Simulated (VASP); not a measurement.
# BN (P6_3/mmc) in VASP: single point with PBE

Aim: the single point of BN with PBE.

Program: VASP 6.6.1. These are calculated values, not measurements. Logs are shortened: lines on timing, memory, paths and dates and some standing lists are left out, and cuts for length are marked.

**1. The cell of the first run**

Symmetry: P6_3/mmc, No. 194, hexagonal system. Conventional cell: a = 2.501 Å, b = 2.501 Å, c = 6.524 Å, α = 90.00°, β = 90.00°, γ = 120.00°. B (site symmetry -6m2) has 3 N at 1.44 Å within 1.9 Å. N (site symmetry -6m2) has 3 B at 1.44 Å within 1.9 Å.

**2. Single point, PBE**

INCAR

```
PREC = Accurate
ENCUT = 600
EDIFF = 1E-6
ISMEAR = 0
SIGMA = 0.01
LREAL = False
LASPH = True
NELM = 120
ALGO = Normal
ISIF = 2
LWAVE = False
LCHARG = False
GGA = PE
NBANDS = 16
GGA_COMPAT = False
```

KPOINTS

```
regular mesh
0
Gamma
  12 12 4
```

POSCAR

```
BN
1.0
    2.5005826042      0.0000000000      0.0000000000
   -1.2502913021      2.1655680595      0.0000000000
    0.0000000000      0.0000000000      6.5236361402
B N
2 2
Direct
    0.3333333333      0.6666666667      0.2500000000
    0.6666666667      0.3333333333      0.7500000000
    0.3333333333      0.6666666667      0.7500000000
    0.6666666667      0.3333333333      0.2500000000
```

Potentials or basis: VASP PAW PBE potentials, release 64 (B, N).

Run with:

```console
$ cat potpaw_PBE.64/B/POTCAR potpaw_PBE.64/N/POTCAR > POTCAR
$ mpirun -np 1 vasp_std > vasp.out
```

OUTCAR:

```text
PREC = Accurate
   ENCUT = 600
   EDIFF = 1E-6
   ISMEAR = 0
   LREAL = False
   LASPH = True
   NELM = 120
   ISIF = 2
   GGA = PE

 ion  position               nearest neighbor table
   1  0.333  0.667  0.250-   4 1.44   4 1.44   4 1.44
   2  0.667  0.333  0.750-   3 1.44   3 1.44   3 1.44
   3  0.333  0.667  0.750-   2 1.44   2 1.44   2 1.44
   4  0.667  0.333  0.250-   1 1.44   1 1.44   1 1.44

  LATTYP: Found a hexagonal cell.
 ALAT       =     2.5005826042
 C/A-ratio  =     2.6088464861

  Lattice vectors:

 A1 = (   2.5005826042,   0.0000000000,   0.0000000000)
 A2 = (  -1.2502913021,   2.1655680595,   0.0000000000)
 A3 = (   0.0000000000,   0.0000000000,   6.5236361402)

Analysis of symmetry for initial positions (statically):
=====================================================================
 Subroutine PRICEL returns:
 Original cell was already a primitive cell.

 Routine SETGRP: Setting up the symmetry group for a
 hexagonal supercell.

 Subroutine GETGRP returns: Found 24 space group operations
 (whereof 12 operations were pure point group operations)
 out of a pool of 24 trial point group operations.

The static configuration has the point symmetry D_3d.
 The point group associated with its full space group is D_6h.

Analysis of symmetry for dynamics (positions and initial velocities):
=====================================================================
 Subroutine PRICEL returns:
 Original cell was already a primitive cell.

 Routine SETGRP: Setting up the symmetry group for a
 hexagonal supercell.

 Subroutine GETGRP returns: Found 24 space group operations
 (whereof 12 operations were pure point group operations)
 out of a pool of 24 trial point group operations.

The dynamic configuration has the point symmetry D_3d.
 The point group associated with its full space group is D_6h.

 Subroutine INISYM returns: Found 24 space group operations
 (whereof 12 operations are pure point group operations),
 and found     1 'primitive' translations

----------------------------------------------------------------------------------------

                                     Primitive cell

  volume of cell :      35.3267

  direct lattice vectors                    reciprocal lattice vectors
     2.500582604  0.000000000  0.000000000     0.399906805  0.230886302  0.000000000
    -1.250291302  2.165568059  0.000000000     0.000000000  0.461772603  0.000000000
     0.000000000  0.000000000  6.523636140     0.000000000  0.000000000  0.153288745

  length of vectors
     2.500582604  2.500582604  6.523636140     0.461772603  0.461772603  0.153288745

  position of ions in fractional coordinates (direct lattice)
     0.333333333  0.666666667  0.250000000
     0.666666667  0.333333333  0.750000000
     0.333333333  0.666666667  0.750000000
     0.666666667  0.333333333  0.250000000

  ion indices of the primitive-cell ions
   primitive index   ion index
                 1           1
                 2           2
                 3           3
                 4           4

----------------------------------------------------------------------------------------

 KPOINTS: regular mesh

Automatic generation of k-mesh.
 Grid dimensions read from file:
 generate k-points for:   12   12    4

 Generating k-lattice:

  Cartesian coordinates                     Fractional coordinates (reciprocal lattice)
     0.033325567  0.019240525  0.000000000     0.083333333 -0.000000000  0.000000000
     0.000000000  0.038481050  0.000000000     0.000000000  0.083333333  0.000000000
     0.000000000  0.000000000  0.038322186     0.000000000  0.000000000  0.250000000

  Length of vectors
     0.038481050  0.038481050  0.038322186

  Shift w.r.t. Gamma in fractional coordinates (k-lattice)
     0.000000000  0.000000000  0.000000000

 Subroutine IBZKPT returns following result:
 ===========================================

 Found     57 irreducible k-points:

 Following reciprocal coordinates:
            Coordinates               Weight
  0.000000  0.000000  0.000000      1.000000
  0.083333  0.000000  0.000000      6.000000
  0.166667 -0.000000  0.000000      6.000000
  0.250000 -0.000000  0.000000      6.000000
  0.333333  0.000000  0.000000      6.000000
  0.416667  0.000000  0.000000      6.000000
[... 16 lines left out ...]
  0.250000 -0.000000  0.250000     12.000000
  0.333333  0.000000  0.250000     12.000000
 [... further k-points ...]
   k-points           NKPTS =     57   k-points in BZ     NKDIM =     57   number of bands    NBANDS=     16
   number of dos      NEDOS =    301   number of ions     NIONS =      4
   total plane-waves  NPLWV =  21600
   dimension x,y,z NGX =    20 NGY =   20 NGZ =   54
   dimension x,y,z NGXF=    40 NGYF=   40 NGZF=  108
   ions per type =               2   2
   NGX,Y,Z   is equivalent  to a cutoff of  13.30, 13.30, 13.76 a.u.
   NGXF,Y,Z  is equivalent  to a cutoff of  26.59, 26.59, 27.52 a.u.
 SYSTEM =  unknown system
   PREC   = accura    normal or accurate (medium, high low for compatibility)
   ISTART =      0    job   : 0-new  1-cont  2-samecut
   ICHARG =      2    charge: 1-file 2-atom 10-const
   ISPIN  =      1    spin polarized calculation?
   LNONCOLLINEAR =      F non collinear calculations
   LSORBIT =      F    spin-orbit coupling
   LASPH  =      T    aspherical Exc in radial PAW
   ENCUT  =  600.0 eV  44.10 Ry    6.64 a.u.   4.99  4.99 13.03*2*pi/ulx,y,z
   NELM   =    120;   NELMIN=  2; NELMDL= -5     # of ELM steps
   EDIFF  = 0.1E-05   stopping-criterion for ELM
   LREAL  =      F    real-space projection
   EDIFFG = 0.1E-04   stopping-criterion for IOM
   NSW    =      0    number of steps for IOM
   IBRION =     -1    ionic relax: 0-MD 1-quasi-New 2-CG
   NFREE  =      0    steps in history (QN), initial steepest desc. (CG)
   ISIF   =      2    stress and relaxation
   ISYM   =      2    0-nonsym 1-usesym 2-fastsym
   POTIM  = 0.5000    time-step for ionic-motion
   TEBEG  =    0.0;   TEEND  =   0.0 temperature during run
   PSTRESS=    0.0 pullay stress
   NELECT =      16.0000    total number of electrons
   NUPDOWN=      -1.0000    fix difference up-down
   EMIN   =  10.00;   EMAX   =-10.00  energy-range for DOS
   EFERMI =   0.00;   METHOD = LEGACY
   ISMEAR =     0;   SIGMA  =   0.01  broadening in eV -4-tet -1-fermi 0-gaus
   EFERMI_NEDOS =   21; number of points for ismear=-14 and -15
   IALGO  =     38    algorithm
   IMIX   =      4    mixing-type and parameters
     AMIX     =   0.40;   BMIX     =  1.00
     AMIX_MAG =   1.60;   BMIX_MAG =  1.00
  volume/ion in A,a.u.               =       8.83        59.60
  Fermi-wavevector in a.u.,A,eV,Ry     =   1.257228  2.375816 21.505657  1.580621
  Thomas-Fermi vector in A             =   2.390897
   LORBIT       =      0    0 simple, 1 ext, 2 COOP (PROOUT), +10 PAW based schemes
   GGA     = PE    functional components
   LHFCALC =     F    Hartree Fock is set to
   AEXX    =    0.0000 exact exchange contribution
   IVDW    =     0    specifies the selected vdW correction
   LEPSILON=     F    determine dielectric tensor
   LRPA    =     F    only Hartree local field effects (RPA)
 non-spin polarized calculation
 Gauss-broadening in eV      SIGMA  =   0.01
  energy-cutoff  :      600.00
  volume of cell :       35.33
 maximum number of plane-waves:      1212
 NGX is ok and might be reduce to    20

 number of electron      15.9999998 magnetization

 Free energy of the ion-electron system (eV)
  ---------------------------------------------------
  ext. energy  EPLUGINS =         0.00000000
  ---------------------------------------------------
  free energy    TOTEN  =       -35.14337308 eV

  energy without entropy =      -35.14337308  energy(sigma->0) =      -35.14337308

 E-fermi :   2.5491     XC(G=0): -10.1961

 val. band max:        2.4477990402   @ k =   0.3333   0.2500   0.0000
 cond. band min:       6.6926562043   @ k =   0.5000  -0.0000   0.0000
 fundamental gap:      4.2448571641
 Fermi energy:         2.5490729957

 k-point     1 :       0.0000    0.0000    0.0000
  band No.  band energies     occupation
      1     -15.4085      2.00000
      2     -15.0726      2.00000
      3      -3.8793      2.00000
      4      -1.5676      2.00000
      5       1.1081      2.00000
      6       1.1081      2.00000
[... 8 lines left out ...]
     15      14.8252      0.00000
     16      15.5262      0.00000

 k-point     2 :       0.0833    0.0000    0.0000
  band No.  band energies     occupation
      1     -15.2718      2.00000
      2     -14.9411      2.00000
      3      -3.6917      2.00000
      4      -1.4006      2.00000
      5       0.5483      2.00000
      6       0.5886      2.00000
[... 8 lines left out ...]
     15      15.0095      0.00000
     16      15.3023      0.00000

 k-point     3 :       0.1667   -0.0000    0.0000
  band No.  band energies     occupation
      1     -14.8690      2.00000
      2     -14.5539      2.00000
      3      -3.1358      2.00000
      4      -0.9095      2.00000
      5      -0.8722      2.00000
      6      -0.8226      2.00000
[... 8 lines left out ...]
     15      16.3560      0.00000
     16      16.4228      0.00000

 k-point     4 :       0.2500   -0.0000    0.0000
  band No.  band energies     occupation
      1     -14.2264      2.00000
      2     -13.9392      2.00000
      3      -2.6772      2.00000
      4      -2.6037      2.00000
      5      -2.2361      2.00000
      6      -0.5285      2.00000
[... 8 lines left out ...]
     15      18.1234      0.00000
     16      18.5093      0.00000
[... 324 lines left out ...]
 k-point    22 :       0.1667   -0.0000    0.2500
  band No.  band energies     occupation
      1     -14.8254      2.00000
      2     -14.6028      2.00000
      3      -2.8680      2.00000
      4      -1.3390      2.00000
      5      -0.8579      2.00000
      6      -0.7997      2.00000
[... 8 lines left out ...]
     15      16.2431      0.00000
     16      16.3359      0.00000

 k-point    23 :       0.2500   -0.0000    0.2500
  band No.  band energies     occupation
      1     -14.1865      2.00000
      2     -13.9835      2.00000
      3      -2.6858      2.00000
      4      -2.6226      2.00000
      5      -1.9544      2.00000
      6      -0.5190      2.00000
[... 8 lines left out ...]
     15      18.5261      0.00000
     16      18.6164      0.00000

 k-point    24 :       0.3333    0.0000    0.2500
  band No.  band energies     occupation
      1     -13.3765      2.00000
      2     -13.2054      2.00000
      3      -4.4654      2.00000
      4      -4.3970      2.00000
      5      -1.1501      2.00000
      6      -1.0990      2.00000
[... 8 lines left out ...]
     15      19.3743      0.00000
     16      21.1134      0.00000

 [... further k-points ...]

------------------------ aborting loop because EDIFF is reached ----------------------------------------

  FORCE on cell =-STRESS in cart. coord.  units (eV):
  Direction    XX          YY          ZZ          XY          YZ          ZX
  --------------------------------------------------------------------------------------
  -------------------------------------------------------------------------------------
  Total        1.1386877      1.1386877      0.7438030      0.0000000      0.0000000      0.0000000
  in kB       51.6431174     51.6431174     33.7338379      0.0000000      0.0000000      0.0000000
  external PRESSURE =      45.6733576 kB  Pullay stress =       0.0000000 kB

 VOLUME and BASIS-vectors are now :
 -----------------------------------------------------------------------------
  energy-cutoff  :      600.00
  volume of cell :       35.33
      direct lattice vectors                 reciprocal lattice vectors
     2.500582604  0.000000000  0.000000000     0.399906805  0.230886302  0.000000000
    -1.250291302  2.165568059  0.000000000     0.000000000  0.461772603  0.000000000
     0.000000000  0.000000000  6.523636140     0.000000000  0.000000000  0.153288745

 POSITION                                       TOTAL-FORCE (eV/Angst)
 -----------------------------------------------------------------------------------
     -0.00000      1.44371      1.63091        -0.000000      0.000000      0.000000
      1.25029      0.72186      4.89273         0.000000      0.000000      0.000000
     -0.00000      1.44371      4.89273         0.000000     -0.000000      0.000000
      1.25029      0.72186      1.63091        -0.000000     -0.000000      0.000000
 -----------------------------------------------------------------------------------
    total drift:                               -0.000000      0.000000     -0.000000

  FREE ENERGIE OF THE ION-ELECTRON SYSTEM (eV)
  ---------------------------------------------------
  free  energy   TOTEN  =       -35.1433730759 eV

  energy  without entropy=      -35.1433730759  energy(sigma->0) =      -35.14337308
```

Run time: 28 s. Hardware: 1 thread of Intel Xeon (Emerald Rapids), shared host; peak memory 0.17 GiB.

Results:

```
Free energy            : -35.1434 eV
Pressure               : 4.6 GPa
Band gap on the k mesh : 4.24 eV (least direct gap 4.65 eV)
```

Stress tensor (GPa, compression positive):
```
5.16 0.00 0.00
0.00 5.16 0.00
0.00 0.00 3.37
```

Caveat: the cell stands under pressure; this functional lacks dispersion, which binds layers or chains, so the pressure and a relaxed spacing across them are unreliable. A k mesh can miss the band edges.
